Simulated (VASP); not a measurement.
# TiO2 (I4_1/amd) in VASP: single point with PBE+U

Aim: the single point of TiO2 with PBE+U.

All numbers are computed with VASP 6.6.1; they aren't measurements. Logs are shortened: lines on timing, memory, paths and dates and some standing lists are left out, and cuts for length are marked.

### Step 1. The cell of the first run

The structure is tetragonal, space group I4_1/amd (No. 141). Conventional cell: a = 3.703 Å, b = 3.703 Å, c = 10.201 Å, α = 90.00°, β = 90.00°, γ = 90.00°. Ti (site symmetry -4m2) has 6 O at 1.92 to 2.05 Å within 2.5 Å. Within 2.5 Å of O (site symmetry 2mm) lie 3 Ti at 1.92 to 2.05 Å and 2 O at 2.41 Å.

### Step 2. Single point, PBE+U (biaxial strain in the a-b plane: -3.0 %, then relaxed in part)

INCAR reads:

```
ALGO = Normal
EDIFF = 1E-7
ENCUT = 520
GGA = PE
ISIF = 2
ISMEAR = 0
LASPH = T
LCHARG = F
LDAU = T
LDAUJ = 0 0
LDAUL = 2 -1
LDAUPRINT = 1
LDAUTYPE = 2
LDAUU = 4 0
LMAXMIX = 4
LREAL = F
LWAVE = F
NBANDS = 60
NELM = 150
PREC = Accurate
SIGMA = 0.02
```

KPOINTS reads:

```
k-points
0
Gamma
  6 6 4
```

POSCAR reads:

```
TiO2
1.0
    3.7034606659      0.0000000000      0.0000000000
    0.0000000000      3.7034606659      0.0000000000
    0.0000000000      0.0000000000     10.2011403878
Ti O
4 8
Direct
    0.0000000000      0.0000000000      0.0000000000
    0.0000000000      0.5000000000      0.2500000000
    0.5000000000      0.5000000000      0.5000000000
    0.5000000000      0.0000000000      0.7500000000
    0.0000000000      0.5000000000      0.4504762134
    0.0000000000      0.0000000000      0.2004762134
    0.0000000000      0.5000000000      0.0495237866
    0.5000000000      0.5000000000      0.2995237866
    0.5000000000      0.0000000000      0.9504762134
    0.5000000000      0.5000000000      0.7004762134
    0.5000000000      0.0000000000      0.5495237866
    0.0000000000      0.0000000000      0.7995237866
```

Potentials or basis: VASP PAW PBE potentials, release 64 (Ti_sv, O).

The run is started by

```
$ cat potpaw_PBE.64/Ti_sv/POTCAR potpaw_PBE.64/O/POTCAR > POTCAR
$ mpirun -np 1 vasp_std > vasp.out
```

OUTCAR:

```text
EDIFF = 1E-7
   ENCUT = 520
   GGA = PE
   ISIF = 2
   ISMEAR = 0
   LASPH = T
   LREAL = F
   NELM = 150
   PREC = Accurate

 ion  position               nearest neighbor table
   1  0.000  0.000  0.000-   7 1.92   9 1.92   7 1.92   9 1.92   6 2.05  12 2.05
   2  0.000  0.500  0.250-   6 1.92   8 1.92   6 1.92   8 1.92   7 2.05   5 2.05
   3  0.500  0.500  0.500-   5 1.92  11 1.92  11 1.92   5 1.92  10 2.05   8 2.05
   4  0.500  0.000  0.750-  10 1.92  12 1.92  10 1.92  12 1.92  11 2.05   9 2.05
   5  0.000  0.500  0.450-   3 1.92   3 1.92   2 2.05
   6  0.000  0.000  0.200-   2 1.92   2 1.92   1 2.05
   7  0.000  0.500  0.050-   1 1.92   1 1.92   2 2.05
   8  0.500  0.500  0.300-   2 1.92   2 1.92   3 2.05
   9  0.500  0.000  0.950-   1 1.92   1 1.92   4 2.05
  10  0.500  0.500  0.700-   4 1.92   4 1.92   3 2.05
  11  0.500  0.000  0.550-   3 1.92   3 1.92   4 2.05
  12  0.000  0.000  0.800-   4 1.92   4 1.92   1 2.05

  LATTYP: Found a simple tetragonal cell.
 ALAT       =     3.7034606659
 C/A-ratio  =     2.7544886548

  Lattice vectors:

 A1 = (   3.7034606659,   0.0000000000,   0.0000000000)
 A2 = (   0.0000000000,   3.7034606659,   0.0000000000)
 A3 = (   0.0000000000,   0.0000000000,  10.2011403878)

Analysis of symmetry for initial positions (statically):
=====================================================================
 Subroutine PRICEL returns following result:

  LATTYP: Found a body centered tetragonal cell.
 ALAT       =     3.7034606659
 C/A-ratio  =     2.7544886548

  Lattice vectors:

 A1 = (  -1.8517303330,   1.8517303329,   5.1005701939)
 A2 = (   1.8517303329,  -1.8517303329,   5.1005701939)
 A3 = (   1.8517303330,   1.8517303330,  -5.1005701939)

   2 primitive cells build up your supercell.

 Routine SETGRP: Setting up the symmetry group for a
 simple tetragonal supercell.

 Subroutine GETGRP returns: Found 16 space group operations
 (whereof  8 operations were pure point group operations)
 out of a pool of 16 trial point group operations.

The static configuration has the point symmetry D_2d.
 The point group associated with its full space group is D_4h.

Analysis of symmetry for dynamics (positions and initial velocities):
=====================================================================
 Subroutine PRICEL returns following result:

  LATTYP: Found a body centered tetragonal cell.
 ALAT       =     3.7034606659
 C/A-ratio  =     2.7544886548

  Lattice vectors:

 A1 = (  -1.8517303330,   1.8517303329,   5.1005701939)
 A2 = (   1.8517303329,  -1.8517303329,   5.1005701939)
 A3 = (   1.8517303330,   1.8517303330,  -5.1005701939)

   2 primitive cells build up your supercell.

 Routine SETGRP: Setting up the symmetry group for a
 simple tetragonal supercell.

 Subroutine GETGRP returns: Found 16 space group operations
 (whereof  8 operations were pure point group operations)
 out of a pool of 16 trial point group operations.

The dynamic configuration has the point symmetry D_2d.
 The point group associated with its full space group is D_4h.

 Subroutine INISYM returns: Found 16 space group operations
 (whereof  8 operations are pure point group operations),
 and found     2 'primitive' translations

[... 83 lines left out ...]
 [... further k-points ...]
   k-points           NKPTS =     30   k-points in BZ     NKDIM =     30   number of bands    NBANDS=     60
   number of dos      NEDOS =    301   number of ions     NIONS =     12
   total plane-waves  NPLWV =  62720
   dimension x,y,z NGX =    28 NGY =   28 NGZ =   80
   dimension x,y,z NGXF=    56 NGYF=   56 NGZF=  160
   ions per type =               4   8
   NGX,Y,Z   is equivalent  to a cutoff of  12.57, 12.57, 13.04 a.u.
   NGXF,Y,Z  is equivalent  to a cutoff of  25.14, 25.14, 26.07 a.u.
 SYSTEM =  unknown system
   PREC   = accura    normal or accurate (medium, high low for compatibility)
   ISTART =      0    job   : 0-new  1-cont  2-samecut
   ICHARG =      2    charge: 1-file 2-atom 10-const
   ISPIN  =      1    spin polarized calculation?
   LNONCOLLINEAR =      F non collinear calculations
   LSORBIT =      F    spin-orbit coupling
   LASPH  =      T    aspherical Exc in radial PAW
   ENCUT  =  520.0 eV  38.22 Ry    6.18 a.u.   6.89  6.89 18.97*2*pi/ulx,y,z
   NELM   =    150;   NELMIN=  2; NELMDL= -5     # of ELM steps
   EDIFF  = 0.1E-06   stopping-criterion for ELM
   LREAL  =      F    real-space projection
   EDIFFG = 0.1E-05   stopping-criterion for IOM
   NSW    =      0    number of steps for IOM
   IBRION =     -1    ionic relax: 0-MD 1-quasi-New 2-CG
   NFREE  =      0    steps in history (QN), initial steepest desc. (CG)
   ISIF   =      2    stress and relaxation
   ISYM   =      2    0-nonsym 1-usesym 2-fastsym
   POTIM  = 0.5000    time-step for ionic-motion
   TEBEG  =    0.0;   TEEND  =   0.0 temperature during run
   PSTRESS=    0.0 pullay stress
   NELECT =      96.0000    total number of electrons
   NUPDOWN=      -1.0000    fix difference up-down
   EMIN   =  10.00;   EMAX   =-10.00  energy-range for DOS
   EFERMI =   0.00;   METHOD = LEGACY
   ISMEAR =     0;   SIGMA  =   0.02  broadening in eV -4-tet -1-fermi 0-gaus
   EFERMI_NEDOS =   21; number of points for ismear=-14 and -15
   IALGO  =     38    algorithm
   IMIX   =      4    mixing-type and parameters
     AMIX     =   0.40;   BMIX     =  1.00
     AMIX_MAG =   1.60;   BMIX_MAG =  1.00
  volume/ion in A,a.u.               =      11.66        78.68
  Fermi-wavevector in a.u.,A,eV,Ry     =   1.443922  2.728618 28.366947  2.084912
  Thomas-Fermi vector in A             =   2.562275
   LORBIT       =      0    0 simple, 1 ext, 2 COOP (PROOUT), +10 PAW based schemes
 LDA+U is selected, type is set to LDAUTYPE =  2
   angular momentum for each species LDAUL =     2   -1
   U (eV)           for each species LDAUU =   4.0  0.0
   J (eV)           for each species LDAUJ =   0.0  0.0
   GGA     = PE    functional components
   LHFCALC =     F    Hartree Fock is set to
   AEXX    =    0.0000 exact exchange contribution
   IVDW    =     0    specifies the selected vdW correction
   LEPSILON=     F    determine dielectric tensor
   LRPA    =     F    only Hartree local field effects (RPA)
 non-spin polarized calculation
 Gauss-broadening in eV      SIGMA  =   0.02
  energy-cutoff  :      520.00
  volume of cell :      139.91
 maximum number of plane-waves:      3796
 NGX is ok and might be reduce to    28

atom =   1  type =  1  l = 2

 onsite density matrix

spin component  1
[... 116 lines left out ...]
  o =  0.1083  v =  0.0000 -0.9985  0.0000  0.0550  0.0000  0.0000  0.0000  0.0000  0.0000  0.0000      0.0000  0.0000  0.0000  0.0000  0.0000  0.0000  0.0000  0.0000  0.0000  0.0000
  o =  0.1083  v =  0.0000  0.0000  0.0000  0.0000  0.0000  0.0000 -0.9985  0.0000  0.0550  0.0000      0.0000  0.0000  0.0000  0.0000  0.0000  0.0000  0.0000  0.0000  0.0000  0.0000
  o =  0.1083  v =  0.0000  0.0550 -0.0000  0.9985 -0.0000  0.0000  0.0000  0.0000  0.0000  0.0000      0.0000  0.0000  0.0000  0.0000  0.0000  0.0000  0.0000  0.0000  0.0000  0.0000
  o =  0.1083  v =  0.0000  0.0000  0.0000  0.0000  0.0000  0.0000  0.0550 -0.0000  0.9985 -0.0000      0.0000  0.0000  0.0000  0.0000  0.0000  0.0000  0.0000  0.0000  0.0000  0.0000
  o =  0.1106  v =  0.0000  0.0000  0.0000  0.0000  0.0000  1.0000  0.0000  0.0000  0.0000  0.0000      0.0000  0.0000  0.0000  0.0000  0.0000  0.0000  0.0000  0.0000  0.0000  0.0000
  o =  0.1106  v =  1.0000  0.0000  0.0000  0.0000  0.0000  0.0000  0.0000  0.0000  0.0000  0.0000      0.0000  0.0000  0.0000  0.0000  0.0000  0.0000  0.0000  0.0000  0.0000  0.0000
  o =  0.2255  v =  0.0000  0.0000  0.0000  0.0000  0.0000  0.0000  0.0000  1.0000 -0.0000  0.0000      0.0000  0.0000  0.0000  0.0000  0.0000  0.0000  0.0000  0.0000  0.0000  0.0000
  o =  0.2255  v =  0.0000  0.0000  1.0000 -0.0000  0.0000  0.0000  0.0000  0.0000  0.0000  0.0000      0.0000  0.0000  0.0000  0.0000  0.0000  0.0000  0.0000  0.0000  0.0000  0.0000
  o =  0.2622  v =  0.0000  0.0000 -0.0000  0.0000  1.0000  0.0000  0.0000  0.0000  0.0000  0.0000      0.0000  0.0000  0.0000  0.0000  0.0000  0.0000  0.0000  0.0000  0.0000  0.0000
  o =  0.2622  v =  0.0000  0.0000  0.0000  0.0000  0.0000  0.0000  0.0000 -0.0000  0.0000  1.0000      0.0000  0.0000  0.0000  0.0000  0.0000  0.0000  0.0000  0.0000  0.0000  0.0000

 number of electron      95.9999964 magnetization

 Free energy of the ion-electron system (eV)
  ---------------------------------------------------
  ext. energy  EPLUGINS =         0.00000000
  ---------------------------------------------------
  free energy    TOTEN  =       -96.58666692 eV

  energy without entropy =      -96.58666692  energy(sigma->0) =      -96.58666692

 E-fermi :   3.5877     XC(G=0): -10.5934

 val. band max:        3.3431612567   @ k =   0.3333   0.3333   0.0000
 cond. band min:       6.3148819205   @ k =   0.0000   0.0000   0.0000
 fundamental gap:      2.9717206638
 Fermi energy:         3.5876762778

 k-point     1 :       0.0000    0.0000    0.0000
  band No.  band energies     occupation
      1     -53.9211      2.00000
      2     -53.9020      2.00000
      3     -53.9020      2.00000
      4     -53.8830      2.00000
      5     -30.2908      2.00000
      6     -30.1410      2.00000
[... 1501 lines left out ...]
     59       8.5526      0.00000
     60       8.5526      0.00000

 [... further k-points ...]

------------------------ aborting loop because EDIFF is reached ----------------------------------------

  FORCE on cell =-STRESS in cart. coord.  units (eV):
  Direction    XX          YY          ZZ          XY          YZ          ZX
  --------------------------------------------------------------------------------------
  -------------------------------------------------------------------------------------
  Total       12.1824471     12.1824471      2.8778191      0.0000000      0.0000000      0.0000000
  in kB      139.5021556    139.5021556     32.9541323      0.0000000      0.0000000      0.0000000
  external PRESSURE =     103.9861478 kB  Pullay stress =       0.0000000 kB

 VOLUME and BASIS-vectors are now :
 -----------------------------------------------------------------------------
  energy-cutoff  :      520.00
  volume of cell :      139.91
      direct lattice vectors                 reciprocal lattice vectors
     3.703460666  0.000000000  0.000000000     0.270017719  0.000000000  0.000000000
     0.000000000  3.703460666  0.000000000     0.000000000  0.270017719  0.000000000
     0.000000000  0.000000000 10.201140388     0.000000000  0.000000000  0.098028256

 POSITION                                       TOTAL-FORCE (eV/Angst)
 -----------------------------------------------------------------------------------
      0.00000      0.00000      0.00000        -0.000000      0.000000     -0.000000
      0.00000      1.85173      2.55029         0.000000     -0.000000     -0.000000
      1.85173      1.85173      5.10057         0.000000      0.000000     -0.000000
      1.85173      0.00000      7.65086        -0.000000     -0.000000     -0.000000
      0.00000      1.85173      4.59537         0.000000     -0.000000      0.079704
      0.00000      0.00000      2.04509        -0.000000     -0.000000      0.079704
      0.00000      1.85173      0.50520         0.000000      0.000000     -0.079704
      1.85173      1.85173      3.05548        -0.000000      0.000000     -0.079704
      1.85173      0.00000      9.69594         0.000000     -0.000000      0.079704
      1.85173      1.85173      7.14566         0.000000     -0.000000      0.079704
      1.85173      0.00000      5.60577        -0.000000      0.000000     -0.079704
      0.00000      0.00000      8.15605         0.000000      0.000000     -0.079704
 -----------------------------------------------------------------------------------
    total drift:                                0.000000      0.000000     -0.000000

  FREE ENERGIE OF THE ION-ELECTRON SYSTEM (eV)
  ---------------------------------------------------
  free  energy   TOTEN  =       -96.5866669211 eV

  energy  without entropy=      -96.5866669211  energy(sigma->0) =      -96.58666692
```

Run time: 3.1 min. Hardware: 1 thread of AMD EPYC 9R45 (Zen 5), shared host; peak memory 0.3 GiB.

Results:

* Free energy: -96.5867 eV
* Pressure: 10.4 GPa
* Largest force: 0.080 eV/Å
* Band gap on the k mesh: 2.97 eV

Forces on the atoms (eV/Å):
```
Ti   0.000  0.000  0.000
Ti   0.000  0.000  0.000
Ti   0.000  0.000  0.000
Ti   0.000  0.000  0.000
O    0.000  0.000  0.080
O    0.000  0.000  0.080
O    0.000  0.000 -0.080
O    0.000  0.000 -0.080
O    0.000  0.000  0.080
O    0.000  0.000  0.080
O    0.000  0.000 -0.080
O    0.000  0.000 -0.080
```

Stress tensor (GPa, compression positive):
```
13.95  0.00  0.00
 0.00 13.95  0.00
 0.00  0.00  3.30
```

Eigenvalues of the final occupation matrices:
```csv
site,spin,trace,eigenvalues
site 1 d,1,0.81,0.11 0.11 0.11 0.23 0.26
site 1 d,2,0.81,0.11 0.11 0.11 0.23 0.26
site 2 d,1,0.81,0.11 0.11 0.11 0.23 0.26
site 2 d,2,0.81,0.11 0.11 0.11 0.23 0.26
site 3 d,1,0.81,0.11 0.11 0.11 0.23 0.26
site 3 d,2,0.81,0.11 0.11 0.11 0.23 0.26
site 4 d,1,0.81,0.11 0.11 0.11 0.23 0.26
site 4 d,2,0.81,0.11 0.11 0.11 0.23 0.26
```

Caveat: the cell differs from its parent crystal (biaxial strain in the a-b plane: -3.0 %, then relaxed in part); the stress differs along the axes, from 3 to 14 GPa.
